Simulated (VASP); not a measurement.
# Ag (Fm-3m) in VASP: single point with PBE+D4

Aim: the single point of Ag with PBE+D4.

Everything below comes from runs of VASP 6.6.1. Logs are shortened: lines on timing, memory, paths and dates and some standing lists are left out, and cuts for length are marked.

### Step 1. The cell of the first run

Symmetry: Fm-3m, No. 225, cubic system. The conventional cell has a = 4.060 Å, b = 4.060 Å, c = 4.060 Å, α = 90.00°, β = 90.00°, γ = 90.00°. Ag (site symmetry m-3m) has 12 Ag at 2.87 Å within 3.8 Å.

### Step 2. Single point, PBE+D4

INCAR

```
SYSTEM = Ag
ALGO = Normal
EDIFF = 1E-6
ENCUT = 500
GGA = PE
GGA_COMPAT = .False.
ISIF = 2
ISMEAR = 0
IVDW = 13
LASPH = .True.
LCHARG = .False.
LREAL = .False.
LWAVE = .False.
NBANDS = 12
NELM = 120
PREC = Accurate
SIGMA = 0.1
```

KPOINTS

```
k-points
0
Gamma
  8 8 8
  0 0 0
```

POSCAR

```
Ag
1.0
    0.0000000000      2.0300000000      2.0300000000
    2.0300000000      0.0000000000      2.0300000000
    2.0300000000      2.0300000000      0.0000000000
Ag
1
Direct
    0.0000000000      0.0000000000      0.0000000000
```

Potentials or basis: VASP PAW PBE potentials, release 64 (Ag).

On the command line:

```sh
cat potpaw_PBE.64/Ag/POTCAR > POTCAR
mpirun -np 1 vasp_std > vasp.out
```

OUTCAR:

```text
SYSTEM = Ag
   EDIFF = 1E-6
   ENCUT = 500
   GGA = PE
   ISIF = 2
   ISMEAR = 0
   IVDW = 13
   LASPH = .True.
   LREAL = .False.
   NELM = 120
   PREC = Accurate

 ion  position               nearest neighbor table
   1  0.000  0.000  0.000-

  LATTYP: Found a face centered cubic cell.
 ALAT       =     4.0600000000

  Lattice vectors:

 A1 = (   0.0000000000,   2.0300000000,   2.0300000000)
 A2 = (   2.0300000000,   0.0000000000,   2.0300000000)
 A3 = (   2.0300000000,   2.0300000000,   0.0000000000)

Analysis of symmetry for initial positions (statically):
=====================================================================
 Subroutine PRICEL returns:
 Original cell was already a primitive cell.

 Routine SETGRP: Setting up the symmetry group for a
 face centered cubic supercell.

 Subroutine GETGRP returns: Found 48 space group operations
 (whereof 48 operations were pure point group operations)
 out of a pool of 48 trial point group operations.

The static configuration has the point symmetry O_h .

Analysis of symmetry for dynamics (positions and initial velocities):
=====================================================================
 Subroutine PRICEL returns:
 Original cell was already a primitive cell.

 Routine SETGRP: Setting up the symmetry group for a
 face centered cubic supercell.

 Subroutine GETGRP returns: Found 48 space group operations
 (whereof 48 operations were pure point group operations)
 out of a pool of 48 trial point group operations.

The dynamic configuration has the point symmetry O_h .

 Subroutine INISYM returns: Found 48 space group operations
 (whereof 48 operations are pure point group operations),
 and found     1 'primitive' translations

----------------------------------------------------------------------------------------

                                     Primitive cell

  volume of cell :      16.7309

  direct lattice vectors                    reciprocal lattice vectors
     0.000000000  2.030000000  2.030000000    -0.246305419  0.246305419  0.246305419
     2.030000000  0.000000000  2.030000000     0.246305419 -0.246305419  0.246305419
     2.030000000  2.030000000  0.000000000     0.246305419  0.246305419 -0.246305419

  length of vectors
     2.870853532  2.870853532  2.870853532     0.426613499  0.426613499  0.426613499

  position of ions in fractional coordinates (direct lattice)
     0.000000000  0.000000000  0.000000000

  ion indices of the primitive-cell ions
   primitive index   ion index
                 1           1

----------------------------------------------------------------------------------------

 KPOINTS: k-points

Automatic generation of k-mesh.
 Grid dimensions read from file:
 generate k-points for:    8    8    8

 Generating k-lattice:

  Cartesian coordinates                     Fractional coordinates (reciprocal lattice)
    -0.030788177  0.030788177  0.030788177     0.125000000  0.000000000  0.000000000
     0.030788177 -0.030788177  0.030788177     0.000000000  0.125000000  0.000000000
     0.030788177  0.030788177 -0.030788177     0.000000000  0.000000000  0.125000000

  Length of vectors
     0.053326687  0.053326687  0.053326687

  Shift w.r.t. Gamma in fractional coordinates (k-lattice)
     0.000000000  0.000000000  0.000000000

 Subroutine IBZKPT returns following result:
 ===========================================

 Found     29 irreducible k-points:

 Following reciprocal coordinates:
            Coordinates               Weight
  0.000000  0.000000  0.000000      1.000000
  0.125000  0.000000  0.000000      8.000000
  0.250000  0.000000  0.000000      8.000000
  0.375000  0.000000  0.000000      8.000000
  0.500000  0.000000  0.000000      4.000000
  0.125000  0.125000  0.000000      6.000000
[... 16 lines left out ...]
  0.500000  0.250000  0.125000     48.000000
 -0.375000  0.250000  0.125000     24.000000
 [... further k-points ...]
   k-points           NKPTS =     29   k-points in BZ     NKDIM =     29   number of bands    NBANDS=     12
   number of dos      NEDOS =    301   number of ions     NIONS =      1
   total plane-waves  NPLWV =  13824
   dimension x,y,z NGX =    24 NGY =   24 NGZ =   24
   dimension x,y,z NGXF=    48 NGYF=   48 NGZF=   48
   ions per type =               1
   NGX,Y,Z   is equivalent  to a cutoff of  13.90, 13.90, 13.90 a.u.
   NGXF,Y,Z  is equivalent  to a cutoff of  27.80, 27.80, 27.80 a.u.
 SYSTEM =  Ag
   PREC   = accura    normal or accurate (medium, high low for compatibility)
   ISTART =      0    job   : 0-new  1-cont  2-samecut
   ICHARG =      2    charge: 1-file 2-atom 10-const
   ISPIN  =      1    spin polarized calculation?
   LNONCOLLINEAR =      F non collinear calculations
   LSORBIT =      F    spin-orbit coupling
   LASPH  =      T    aspherical Exc in radial PAW
   ENCUT  =  500.0 eV  36.75 Ry    6.06 a.u.   5.23  5.23  5.23*2*pi/ulx,y,z
   NELM   =    120;   NELMIN=  2; NELMDL= -5     # of ELM steps
   EDIFF  = 0.1E-05   stopping-criterion for ELM
   LREAL  =      F    real-space projection
   EDIFFG = 0.1E-04   stopping-criterion for IOM
   NSW    =      0    number of steps for IOM
   IBRION =     -1    ionic relax: 0-MD 1-quasi-New 2-CG
   NFREE  =      0    steps in history (QN), initial steepest desc. (CG)
   ISIF   =      2    stress and relaxation
   ISYM   =      2    0-nonsym 1-usesym 2-fastsym
   POTIM  = 0.5000    time-step for ionic-motion
   TEBEG  =    0.0;   TEEND  =   0.0 temperature during run
   PSTRESS=    0.0 pullay stress
   NELECT =      11.0000    total number of electrons
   NUPDOWN=      -1.0000    fix difference up-down
   EMIN   =  10.00;   EMAX   =-10.00  energy-range for DOS
   EFERMI =   0.00;   METHOD = LEGACY
   ISMEAR =     0;   SIGMA  =   0.10  broadening in eV -4-tet -1-fermi 0-gaus
   EFERMI_NEDOS =   21; number of points for ismear=-14 and -15
   IALGO  =     38    algorithm
   IMIX   =      4    mixing-type and parameters
     AMIX     =   0.40;   BMIX     =  1.00
     AMIX_MAG =   1.60;   BMIX_MAG =  1.00
  volume/ion in A,a.u.               =      16.73       112.91
  Fermi-wavevector in a.u.,A,eV,Ry     =   1.423529  2.690080 27.571324  2.026435
  Thomas-Fermi vector in A             =   2.544117
   LORBIT       =      0    0 simple, 1 ext, 2 COOP (PROOUT), +10 PAW based schemes
   GGA     = PE    functional components
   LHFCALC =     F    Hartree Fock is set to
   AEXX    =    0.0000 exact exchange contribution
   IVDW    =    13    specifies the selected vdW correction
   LEPSILON=     F    determine dielectric tensor
   LRPA    =     F    only Hartree local field effects (RPA)
 non-spin polarized calculation
 Gauss-broadening in eV      SIGMA  =   0.10
  energy-cutoff  :      500.00
  volume of cell :       16.73
 maximum number of plane-waves:       444
 NGX is ok and might be reduce to    24

 number of electron      11.0000000 magnetization

 Free energy of the ion-electron system (eV)
  ---------------------------------------------------
  ext. energy  EPLUGINS =         0.00000000
  ---------------------------------------------------
  free energy    TOTEN  =        -2.66547071 eV

  energy without entropy =       -2.66243684  energy(sigma->0) =       -2.66395377

 E-fermi :   8.5166     XC(G=0): -12.3219

 val. band max:        8.4420610983   @ k =   0.5000   0.2500   0.1250
 cond. band min:       8.9327378685   @ k =   0.5000   0.3750   0.1250
 fundamental gap:      0.4906767702
 Fermi energy:         8.5166260525

 k-point     1 :       0.0000    0.0000    0.0000
  band No.  band energies     occupation
      1       0.7886      2.00000
      2       3.8276      2.00000
      3       3.8276      2.00000
      4       3.8276      2.00000
      5       4.8978      2.00000
      6       4.8978      2.00000
      7      24.7614      0.00000
      8      28.4519      0.00000
      9      28.4519      0.00000
     10      28.4519      0.00000
     11      33.3035      0.00000
     12      34.5769      0.00000

 k-point     2 :       0.1250    0.0000    0.0000
  band No.  band energies     occupation
      1       1.2669      2.00000
      2       3.7355      2.00000
      3       3.9493      2.00000
      4       3.9493      2.00000
      5       4.8617      2.00000
      6       4.8617      2.00000
      7      24.3629      0.00000
      8      25.9431      0.00000
      9      28.6507      0.00000
     10      28.6507      0.00000
     11      32.3942      0.00000
     12      33.8500      0.00000

 k-point     3 :       0.2500    0.0000    0.0000
  band No.  band energies     occupation
      1       2.1889      2.00000
      2       4.0339      2.00000
      3       4.0339      2.00000
      4       4.0631      2.00000
      5       5.0249      2.00000
      6       5.0249      2.00000
      7      19.9868      0.00000
      8      25.3788      0.00000
      9      28.5959      0.00000
     10      28.5959      0.00000
     11      31.8016      0.00000
     12      32.2115      0.00000

 k-point     4 :       0.3750    0.0000    0.0000
  band No.  band energies     occupation
      1       2.2700      2.00000
      2       3.8876      2.00000
      3       3.8876      2.00000
      4       5.4843      2.00000
      5       5.4843      2.00000
      6       6.1702      2.00000
      7      15.2956      0.00000
      8      24.4350      0.00000
      9      27.4421      0.00000
     10      27.4421      0.00000
     11      31.7826      0.00000
     12      31.7826      0.00000

 k-point     5 :       0.5000    0.0000    0.0000
  band No.  band energies     occupation
      1       2.1843      2.00000
      2       3.8037      2.00000
      3       3.8037      2.00000
      4       5.7200      2.00000
      5       5.7200      2.00000
      6       8.2453      1.99988
      7      12.4118      0.00000
      8      23.9951      0.00000
      9      26.7683      0.00000
     10      26.7683      0.00000
     11      31.8310      0.00000
     12      31.8310      0.00000
[... 228 lines left out ...]
      1       2.1328      2.00000
      2       2.2804      2.00000
      3       5.6871      2.00000
      4       5.9350      2.00000
      5       5.9350      2.00000
      6      10.2853      0.00000
      7      15.5920      0.00000
      8      19.4589      0.00000
      9      19.4589      0.00000
     10      26.1112      0.00000
     11      26.1998      0.00000
     12      38.4888      0.00000

 k-point    22 :       0.3750    0.2500    0.1250
  band No.  band energies     occupation
      1       2.9989      2.00000
      2       3.1734      2.00000
      3       3.9060      2.00000
      4       4.7230      2.00000
      5       4.9222      2.00000
      6       6.2339      2.00000
      7      20.7197      0.00000
      8      21.0853      0.00000
      9      25.1115      0.00000
     10      28.2230      0.00000
     11      30.2953      0.00000
     12      33.3765      0.00000

 k-point    23 :       0.5000    0.2500    0.1250
  band No.  band energies     occupation
      1       2.9208      2.00000
      2       3.5064      2.00000
      3       3.8559      2.00000
      4       4.6292      2.00000
      5       5.4204      2.00000
      6       8.4421      1.70835
      7      16.1787      0.00000
      8      20.6266      0.00000
      9      22.9558      0.00000
     10      27.9712      0.00000
     11      31.4866      0.00000
     12      35.0356      0.00000

 k-point    24 :      -0.3750    0.2500    0.1250
  band No.  band energies     occupation
      1       2.8634      2.00000
      2       3.3574      2.00000
      3       4.2671      2.00000
      4       4.4470      2.00000
      5       5.6415      2.00000
      6      11.0089      0.00000
      7      12.7466      0.00000
      8      21.2876      0.00000
      9      21.4095      0.00000
     10      27.3481      0.00000
     11      32.1930      0.00000
     12      36.2362      0.00000

 [... further k-points ...]

------------------------ aborting loop because EDIFF is reached ----------------------------------------

  DFT-D4 for vdW energy calculation

  Edisp (eV):   -0.57797

  FORCE on cell =-STRESS in cart. coord.  units (eV):
  Direction    XX          YY          ZZ          XY          YZ          ZX
  --------------------------------------------------------------------------------------
  -------------------------------------------------------------------------------------
  Total       0.24703     0.24703     0.24703    -0.00000     0.00000    -0.00000
  in kB      23.65604    23.65604    23.65604    -0.00000     0.00000    -0.00000
  external pressure =       23.66 kB  Pullay stress =        0.00 kB

 VOLUME and BASIS-vectors are now :
 -----------------------------------------------------------------------------
  energy-cutoff  :      500.00
  volume of cell :       16.73
      direct lattice vectors                 reciprocal lattice vectors
     0.000000000  2.030000000  2.030000000    -0.246305419  0.246305419  0.246305419
     2.030000000  0.000000000  2.030000000     0.246305419 -0.246305419  0.246305419
     2.030000000  2.030000000  0.000000000     0.246305419  0.246305419 -0.246305419

 POSITION                                       TOTAL-FORCE (eV/Angst)
 -----------------------------------------------------------------------------------
      0.00000      0.00000      0.00000         0.000000     -0.000000      0.000000
 -----------------------------------------------------------------------------------
    total drift:                               -0.000000      0.000000     -0.000000

  FREE ENERGIE OF THE ION-ELECTRON SYSTEM (eV)
  ---------------------------------------------------
  free  energy   TOTEN  =        -3.2434422079 eV

  energy  without entropy=       -3.2404083386  energy(sigma->0) =       -3.24192527
```

Run time: 7.6 s. Hardware: 1 thread of Intel Xeon 8481C, shared host; peak memory 0.14 GiB.

Results:

| Property | Result |
| --- | --- |
| Free energy | -3.2434 eV |
| Pressure | 2.4 GPa |
| Band gap on the k mesh | zero (an odd number of electrons rules out a gap without spin polarisation) |
| Dispersion energy per atom | -0.578 eV |

The gap in the log of VASP goes by the Fermi energy; the results here count the filled bands.